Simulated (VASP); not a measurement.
# Au3C in VASP: notebook

Runs on Au3C. Level: PBEsol. Tasks: single point, relaxation of the atoms.

Program: VASP 6.6.1. These are calculated values, not measurements. Logs are shortened: lines on timing, memory, paths and dates and some standing lists are left out, and cuts for length are marked.

### 1 The cell of the first run

The cell holds a slab with vacuum, 4 atoms: a = 2.888 Å, b = 2.888 Å, c = 19.533 Å, α = 90.00°, β = 90.00°, γ = 90.00°.

### 2 Single point, PBEsol

INCAR reads:

```
PREC = Accurate
ENCUT = 520
EDIFF = 1E-7
ISMEAR = 0
SIGMA = 0.1
LREAL = F
LASPH = T
NELM = 80
ALGO = Normal
ISIF = 2
LWAVE = F
LCHARG = T
LDIPOL = T
IDIPOL = 3
DIPOL = 0.5 0.5 0.342
GGA = PS
LELF = T
LVHAR = T
LVACPOTAV = T
NBANDS = 26
```

KPOINTS reads:

```
Automatic mesh
0
Gamma
  9 9 1
```

POSCAR reads:

```
Au3C
1.0
    2.8877312819      0.0000000000      0.0000000000
    0.0000000000      2.8877312819      0.0000000000
    0.0000000000      0.0000000000     19.5329374166
Au C
3 1
Direct
    0.5000000000      0.5000000000      0.2047823077
    0.0000000000      0.0000000000      0.3080165616
    0.3403182709      0.3403182709      0.4418602266
    0.8333333333      0.8333333333      0.4131032022
```

Potentials or basis: VASP PAW PBE potentials, release 64 (Au, C).

Run with:

```console
$ cat potpaw_PBE.64/Au/POTCAR potpaw_PBE.64/C/POTCAR > POTCAR
$ mpirun -np 1 vasp_std > vasp.out
```

OUTCAR:

```text
PREC = Accurate
   ENCUT = 520
   EDIFF = 1E-7
   ISMEAR = 0
   LREAL = F
   LASPH = T
   NELM = 80
   ISIF = 2
   GGA = PS

 ion  position               nearest neighbor table
   1  0.500  0.500  0.205-   2 2.87   2 2.87   2 2.87   2 2.87
   2  0.000  0.000  0.308-   4 2.16   1 2.87   1 2.87   1 2.87   1 2.87   3 2.96   3 3.38   3 3.38

   3  0.340  0.340  0.442-   4 2.09   4 2.12   4 2.12   4 2.15   2 2.96   2 3.38   2 3.38
   4  0.833  0.833  0.413-   3 2.09   3 2.12   3 2.12   3 2.15   2 2.16

  LATTYP: Found a simple tetragonal cell.
 ALAT       =     2.8877312819
 C/A-ratio  =     6.7641118615

  Lattice vectors:

 A1 = (   2.8877312819,   0.0000000000,   0.0000000000)
 A2 = (   0.0000000000,   2.8877312819,   0.0000000000)
 A3 = (   0.0000000000,   0.0000000000,  19.5329374166)

Analysis of symmetry for initial positions (statically):
=====================================================================
 Subroutine PRICEL returns:
 Original cell was already a primitive cell.

 Routine SETGRP: Setting up the symmetry group for a
 simple tetragonal supercell.

 Subroutine GETGRP returns: Found  2 space group operations
 (whereof  2 operations were pure point group operations)
 out of a pool of 16 trial point group operations.

The static configuration has the point symmetry C_1h.

Analysis of symmetry for dynamics (positions and initial velocities):
=====================================================================
 Subroutine PRICEL returns:
 Original cell was already a primitive cell.

 Routine SETGRP: Setting up the symmetry group for a
 simple tetragonal supercell.

 Subroutine GETGRP returns: Found  2 space group operations
 (whereof  2 operations were pure point group operations)
 out of a pool of 16 trial point group operations.

The dynamic configuration has the point symmetry C_1h.

 Subroutine INISYM returns: Found  2 space group operations
 (whereof  2 operations are pure point group operations),
 and found     1 'primitive' translations

----------------------------------------------------------------------------------------

                                     Primitive cell

  volume of cell :     162.8850

  direct lattice vectors                    reciprocal lattice vectors
     2.887731282  0.000000000  0.000000000     0.346292609  0.000000000  0.000000000
     0.000000000  2.887731282  0.000000000     0.000000000  0.346292609  0.000000000
     0.000000000  0.000000000 19.532937417     0.000000000  0.000000000  0.051195577

  length of vectors
     2.887731282  2.887731282 19.532937417     0.346292609  0.346292609  0.051195577

  position of ions in fractional coordinates (direct lattice)
     0.500000000  0.500000000  0.204782308
     0.000000000  0.000000000  0.308016562
     0.340318271  0.340318271  0.441860227
     0.833333333  0.833333333  0.413103202

  ion indices of the primitive-cell ions
   primitive index   ion index
                 1           1
                 2           2
                 3           3
                 4           4

----------------------------------------------------------------------------------------

 KPOINTS: Automatic mesh

Automatic generation of k-mesh.
 Grid dimensions read from file:
 generate k-points for:    9    9    1

 Generating k-lattice:

  Cartesian coordinates                     Fractional coordinates (reciprocal lattice)
     0.038476957  0.000000000  0.000000000     0.111111111  0.000000000  0.000000000
     0.000000000  0.038476957  0.000000000     0.000000000  0.111111111  0.000000000
     0.000000000  0.000000000  0.051195577     0.000000000  0.000000000  1.000000000

  Length of vectors
     0.038476957  0.038476957  0.051195577

  Shift w.r.t. Gamma in fractional coordinates (k-lattice)
     0.000000000  0.000000000  0.000000000

 Subroutine IBZKPT returns following result:
 ===========================================

 Found     25 irreducible k-points:

 Following reciprocal coordinates:
            Coordinates               Weight
  0.000000  0.000000  0.000000      1.000000
  0.111111  0.000000  0.000000      4.000000
  0.222222  0.000000  0.000000      4.000000
  0.333333  0.000000  0.000000      4.000000
  0.444444  0.000000  0.000000      4.000000
  0.111111  0.111111  0.000000      2.000000
[... 16 lines left out ...]
 -0.333333  0.444444  0.000000      4.000000
  0.444444  0.444444  0.000000      2.000000
   k-points           NKPTS =     25   k-points in BZ     NKDIM =     25   number of bands    NBANDS=     26
   number of dos      NEDOS =    301   number of ions     NIONS =      4
   total plane-waves  NPLWV =  86400
   dimension x,y,z NGX =    24 NGY =   24 NGZ =  150
   dimension x,y,z NGXF=    48 NGYF=   48 NGZF=  300
   ions per type =               3   1
   NGX,Y,Z   is equivalent  to a cutoff of  13.82, 13.82, 12.77 a.u.
   NGXF,Y,Z  is equivalent  to a cutoff of  27.63, 27.63, 25.53 a.u.
 SYSTEM =  unknown system
[... 39 lines left out ...]
   LRPA    =     F    only Hartree local field effects (RPA)
 non-spin polarized calculation
 Gauss-broadening in eV      SIGMA  =   0.10
  energy-cutoff  :      520.00
  volume of cell :      162.89
 maximum number of plane-waves:      4431
 NGX is ok and might be reduce to    24

 dipolmoment           0.000000      0.000000      0.140721 electrons x Angstroem

 number of electron      37.0000003 magnetization

 dipolmoment           0.000000      0.000000     -0.022008 electrons x Angstroem

 Free energy of the ion-electron system (eV)
  ---------------------------------------------------
  ext. energy  EPLUGINS =         0.00000000
  ---------------------------------------------------
  free energy    TOTEN  =       -16.68846802 eV

  energy without entropy =      -16.67974637  energy(sigma->0) =      -16.68410720

 E-fermi :   0.0169     XC(G=0):  -5.3576

 val. band max:        0.0024370905   @ k =   0.3333   0.3333   0.0000
 cond. band min:       0.0463642670   @ k =   0.4444   0.0000   0.0000
 fundamental gap:      0.0439271766
 Fermi energy:         0.0169487858

 k-point     1 :       0.0000    0.0000    0.0000
  band No.  band energies     occupation
      1     -14.2743      2.00000
      2      -8.4231      2.00000
      3      -7.2690      2.00000
      4      -6.4240      2.00000
      5      -6.2775      2.00000
      6      -5.9243      2.00000
[... 18 lines left out ...]
     25       6.3214      0.00000
     26       6.6069      0.00000

 k-point     2 :       0.1111    0.0000    0.0000
  band No.  band energies     occupation
      1     -14.0571      2.00000
      2      -8.2055      2.00000
      3      -7.2544      2.00000
      4      -6.3887      2.00000
      5      -6.1434      2.00000
      6      -5.7721      2.00000
[... 18 lines left out ...]
     25       6.5455      0.00000
     26       6.7653      0.00000

 k-point     3 :       0.2222    0.0000    0.0000
  band No.  band energies     occupation
      1     -13.4465      2.00000
      2      -7.9222      2.00000
      3      -7.1956      2.00000
      4      -6.3466      2.00000
      5      -6.1441      2.00000
      6      -5.7783      2.00000
[... 18 lines left out ...]
     25       6.8144      0.00000
     26       7.4464      0.00000

 k-point     4 :       0.3333    0.0000    0.0000
  band No.  band energies     occupation
      1     -12.5717      2.00000
      2      -8.4545      2.00000
      3      -6.9358      2.00000
      4      -6.6123      2.00000
      5      -6.1152      2.00000
      6      -5.6701      2.00000
[... 18 lines left out ...]
     25       6.8823      0.00000
     26       7.6315      0.00000
[... 496 lines left out ...]
      1     -12.2756      2.00000
      2      -7.7834      2.00000
      3      -7.3281      2.00000
      4      -5.8375      2.00000
      5      -5.6043      2.00000
      6      -5.2717      2.00000
[... 18 lines left out ...]
     25       7.8678      0.00000
     26       8.8003      0.00000

 k-point    23 :      -0.3333    0.4444    0.0000
  band No.  band energies     occupation
      1     -12.2763      2.00000
      2      -7.7354      2.00000
      3      -7.3832      2.00000
      4      -5.8330      2.00000
      5      -5.6231      2.00000
      6      -5.2417      2.00000
[... 18 lines left out ...]
     25       7.8090      0.00000
     26       8.9880      0.00000

 k-point    24 :       0.4444    0.4444    0.0000
  band No.  band energies     occupation
      1     -12.4632      2.00000
      2      -7.4772      2.00000
      3      -7.2240      2.00000
      4      -6.0918      2.00000
      5      -5.8461      2.00000
      6      -5.3879      2.00000
[... 18 lines left out ...]
     25       7.7863      0.00000
     26       8.0880      0.00000

 [... further k-points ...]

------------------------ aborting loop because EDIFF is reached ----------------------------------------

  FORCE on cell =-STRESS in cart. coord.  units (eV):
  Direction    XX          YY          ZZ          XY          YZ          ZX
  --------------------------------------------------------------------------------------
  -------------------------------------------------------------------------------------
  Total        2.5700684      2.5700684      0.0055118     -0.2459229      1.0095580      1.0095586
  in kB       25.2798304     25.2798304      0.0542150     -2.4189588      9.9302631      9.9302685
  external PRESSURE =      16.8712919 kB  Pullay stress =       0.0000000 kB

 VOLUME and BASIS-vectors are now :
 -----------------------------------------------------------------------------
  energy-cutoff  :      520.00
  volume of cell :      162.89
      direct lattice vectors                 reciprocal lattice vectors
     2.887731282  0.000000000  0.000000000     0.346292609  0.000000000  0.000000000
     0.000000000  2.887731282  0.000000000     0.000000000  0.346292609  0.000000000
     0.000000000  0.000000000 19.532937417     0.000000000  0.000000000  0.051195577

 POSITION                                       TOTAL-FORCE (eV/Angst)
 -----------------------------------------------------------------------------------
      1.44387      1.44387      4.00000        -0.106848     -0.106848     -0.044533
      0.00000      0.00000      6.01647        -0.275991     -0.275991      0.063582
      0.98275      0.98275      8.63083         0.015404      0.015404     -0.006103
      2.40644      2.40644      8.06912         0.367436      0.367436     -0.012946
 -----------------------------------------------------------------------------------
    total drift:                               -0.000002     -0.000002     -0.000040

  FREE ENERGIE OF THE ION-ELECTRON SYSTEM (eV)
  ---------------------------------------------------
  free  energy   TOTEN  =       -16.6884680247 eV

  energy  without entropy=      -16.6797463656  energy(sigma->0) =      -16.68410720

 vacuum level on the upper side and lower side of the slab         4.775         5.252
```

It took 2.9 min on 1 thread of AMD EPYC 7R13 (Zen 3), shared host; peak memory 0.29 GiB.

What came out:

| Property | Result |
| --- | --- |
| Free energy | -16.6885 eV |
| Largest force | 0.520 eV/Å |
| Band gap on the k mesh | zero (an odd number of electrons rules out a gap without spin polarisation) |

Forces on the atoms (eV/Å):
```
Au  -0.107 -0.107 -0.045
Au  -0.276 -0.276  0.064
Au   0.015  0.015 -0.006
C    0.367  0.367 -0.013
```

Caveat: the PAW data sets were made with another functional, which shifts forces and pressure a little; spin-orbit coupling is left out, which moves the levels of the heavy elements.

### 3 Single point, PBEsol

INCAR reads:

```
PREC = Accurate ; ENCUT = 520
EDIFF = 1E-7 ; ISMEAR = 0
SIGMA = 0.1 ; LREAL = False
LASPH = True ; NELM = 60
ALGO = Normal ; ISIF = 2
LWAVE = False ; LCHARG = False
LDIPOL = True ; IDIPOL = 3
DIPOL = 0.5 0.5 0.342 ; GGA = PS
NBANDS = 26
```

KPOINTS reads:

```
regular mesh
0
Gamma
  9 9 1
```

Changes to POSCAR since step 2:

```diff
@@ -10,3 +10,3 @@
     0.0000000000      0.0000000000      0.3080165616
-    0.3403182709      0.3403182709      0.4418602266
-    0.8333333333      0.8333333333      0.4131032022
+    0.6596853410      0.6596853410      0.4418584743
+    1.1666666667      1.1666666667      0.4131031804
```

Potentials or basis: VASP PAW PBE potentials, release 64 (Au, C).

Run with:

```console
$ cat potpaw_PBE.64/Au/POTCAR potpaw_PBE.64/C/POTCAR > POTCAR
$ mpirun -np 1 vasp_std > vasp.out
```

It took 3.3 min on 1 thread of AMD EPYC 7R13 (Zen 3), shared host; peak memory 0.29 GiB.

Results (log left out):

* Free energy: -16.6885 eV
* Largest force: 0.520 eV/Å
* Band gap on the k mesh: zero (an odd number of electrons rules out a gap without spin polarisation)

Forces in eV/Å, atoms in the order of the input:
```
Au   0.107  0.107 -0.045
Au   0.276  0.276  0.063
Au  -0.015 -0.015 -0.006
C   -0.367 -0.367 -0.013
```

Levels at points of the mesh, in eV from the Fermi level:
```tsv
k point	band 16	band 17	band 18	band 19	band 20	band 21
(0.00, 0.00, 0.00)	-2.00	-1.92	-1.74	-0.25	0.52	0.60
```

Caveat: the PAW data sets were made with another functional, which shifts forces and pressure a little; spin-orbit coupling is left out, which moves the levels of the heavy elements.

### 4 Single point, PBEsol

INCAR reads:

```
SYSTEM = Au3C
ALGO     = Normal         ! electronic algorithm
DIPOL    = 0.5 0.5 0.361
EDIFF    = 1E-6           ! SCF threshold, eV
ENCUT    = 520            ! plane-wave cutoff, eV
GGA      = PS             ! functional
IDIPOL   = 3            
ISIF     = 2              ! what is computed and relaxed
ISMEAR   = 0              ! smearing method
LASPH    = .True.         ! aspherical terms in the spheres
LCHARG   = .False.        ! write CHGCAR
LDIPOL   = .True.       
LREAL    = .False.        ! projectors in reciprocal space
LWAVE    = .False.        ! write WAVECAR
NBANDS   = 26             ! bands
NELM     = 100            ! most SCF steps
PREC     = Accurate       ! precision mode
SIGMA    = 0.1            ! smearing width, eV
```

KPOINTS reads:

```
k-points
0
Gamma
  9 9 1
  0 0 0
```

Changes to POSCAR since step 3:

```diff
@@ -10,3 +10,3 @@
     0.0000000000      0.0000000000      0.3080165616
-    0.6596853410      0.6596853410      0.4418584743
-    1.1666666667      1.1666666667      0.4131031804
+    0.5513886757      0.5513886757      0.4176478711
+    0.6666666667      0.6666666667      0.5118715927
```

Run with:

```console
$ cat potpaw_PBE.64/Au/POTCAR potpaw_PBE.64/C/POTCAR > POTCAR
$ mpirun -np 1 vasp_std > vasp.out
```

It took 3.2 min on 1 thread of AMD EPYC 7R13 (Zen 3), shared host; peak memory 0.29 GiB.

Results (log left out):

```yaml
Free_energy: -15.0529 eV
Largest_force: 0.175 eV/Å
Band_gap_on_the_k_mesh: zero (an odd number of electrons rules out a gap without spin polarisation)
```

Forces on the atoms (eV/Å):
```
Au  -0.013 -0.013  0.082
Au   0.114  0.114 -0.068
Au  -0.023 -0.023 -0.105
C   -0.078 -0.078  0.091
```

Levels at points of the mesh, in eV from the Fermi level:
```tsv
k point	band 17	band 18	band 19	band 20	band 21	band 22
(0.00, 0.00, 0.00)	-1.90	-1.71	-1.47	0.83	2.23	2.26
```

Caveat: the PAW data sets were made with another functional, which shifts forces and pressure a little; spin-orbit coupling is left out, which moves the levels of the heavy elements.

### 5 Relaxation of the atoms, PBEsol

INCAR reads:

```
ALGO     = Normal         # electronic algorithm
DIPOL    = 0.5 0.5 0.358
EDIFF    = 1E-6           # SCF threshold, eV
EDIFFG   = -0.025         # ionic threshold
ENCUT    = 520            # plane-wave cutoff, eV
GGA      = PS             # functional
IBRION   = 2              # ionic algorithm
IDIPOL   = 3            
ISIF     = 2              # what is computed and relaxed
ISMEAR   = 0              # smearing method
LASPH    = True           # aspherical terms in the spheres
LCHARG   = False          # write CHGCAR
LDIPOL   = True         
LREAL    = False          # projectors in reciprocal space
LWAVE    = False          # write WAVECAR
NELM     = 60             # most SCF steps
NSW      = 50             # ionic steps
PREC     = Accurate       # precision mode
SIGMA    = 0.1            # smearing width, eV
```

KPOINTS reads:

```
k-points
0
Gamma
  9 9 1
```

POSCAR reads:

```
Au3C
1.0
    2.8877312819      0.0000000000      0.0000000000
    0.0000000000      2.8877312819      0.0000000000
    0.0000000000      0.0000000000     19.5329374166
Au C
3 1
Selective dynamics
Direct
    0.5000000000      0.5000000000      0.2047823077  F F F
    0.0000000000      0.0000000000      0.3080165616  F F F
    0.5000000000      0.5000000000      0.4112508654  T T T
    0.6666666667      0.6666666667      0.5073442379  F F T
```

Run with:

```console
$ cat potpaw_PBE.64/Au/POTCAR potpaw_PBE.64/C/POTCAR > POTCAR
$ mpirun -np 1 vasp_std > vasp.out
```

It took 20 min on 1 thread of Intel Xeon 8481C, shared host; peak memory 0.34 GiB.

It converged, with:

- Free energy: -15.0534 eV
- Energy gained by relaxing: 14.9 meV/atom
- Ionic steps: 23
- Band gap on the k mesh: zero (an odd number of electrons rules out a gap without spin polarisation)

The path:
```csv
step,energy change (eV),largest force on free atoms (eV/Å),pressure (GPa)
1,0.0000,1.2461,-2.31
2,-0.0481,0.3423,-1.48
3,-0.0501,0.1012,-1.64
4,-0.0501,0.1257,-1.63
5,-0.0508,0.1135,-1.67
6,-0.0526,0.0804,-1.80
7,-0.0541,0.0498,-2.05
8,-0.0541,0.0532,-2.07
9,-0.0545,0.0520,-2.08
10,-0.0557,0.0519,-2.10
11,-0.0576,0.0739,-2.13
12,-0.0578,0.2337,-2.21
13,-0.0585,0.1318,-2.17
14,-0.0587,0.1154,-2.15
15,-0.0590,0.0648,-2.12
16,-0.0592,0.0724,-2.05
17,-0.0592,0.0349,-2.08
18,-0.0592,0.0409,-2.08
19,-0.0592,0.0377,-2.08
20,-0.0592,0.0365,-2.08
21,-0.0593,0.0332,-2.09
22,-0.0594,0.0261,-2.11
23,-0.0594,0.0248,-2.15
```

Final structure:
```cif
data_structure
_symmetry_space_group_name_H-M 'P 1'
_symmetry_Int_Tables_number 1
_cell_length_a 2.8877
_cell_length_b 2.8877
_cell_length_c 19.5329
_cell_angle_alpha 90.000
_cell_angle_beta 90.000
_cell_angle_gamma 90.000
_cell_volume 162.89
loop_
_atom_site_label
_atom_site_type_symbol
_atom_site_fract_x
_atom_site_fract_y
_atom_site_fract_z
_atom_site_occupancy
Au1 Au 0.50000 0.50000 0.20478 1
Au2 Au 0.00000 0.00000 0.30802 1
Au3 Au 0.54634 0.54634 0.41678 1
C1 C 0.66667 0.66667 0.51109 1
```

Levels at points of the mesh, in eV from the Fermi level:
```csv
k point,band 16,band 17,band 18,band 19,band 20,band 21,band 22
"(0.00, 0.00, 0.00)",-1.90,-1.90,-1.71,-1.45,0.85,2.23,2.26
```

Caveat: the PAW data sets were made with another functional, which shifts forces and pressure a little; spin-orbit coupling is left out, which moves the levels of the heavy elements.

### 6 The runs side by side

| task | cell | atoms held fixed (from 0) | atoms held along some axes (from 0) | gap on the mesh (eV) | largest force (eV/Å) |
| --- | --- | --- | --- | --- | --- |
| single point | as given, atomic positions A | - | - | none | 0.52 |
| single point | as given, atomic positions B | - | - | none | 0.52 |
| single point | as given, atomic positions C | - | - | none | 0.17 |
| relaxation of the atoms | atoms relaxed, atomic positions D | [0, 1] | atom 3 along a and b | none | - |

Alike in all rows: level PBEsol; potentials or basis VASP PAW PBE potentials, release 64 (Au, C); no spin polarisation; k mesh 9 × 9 × 1; cutoff (eV) 520; smearing gaussian 0.1 eV.

Caveats: the PAW data sets were made with another functional, which shifts forces and pressure a little; spin-orbit coupling is left out, which moves the levels of the heavy elements.

Absolute energies hang on the potentials; compare differences alone.

The gap in the log of VASP goes by the Fermi energy; the results here count the filled bands.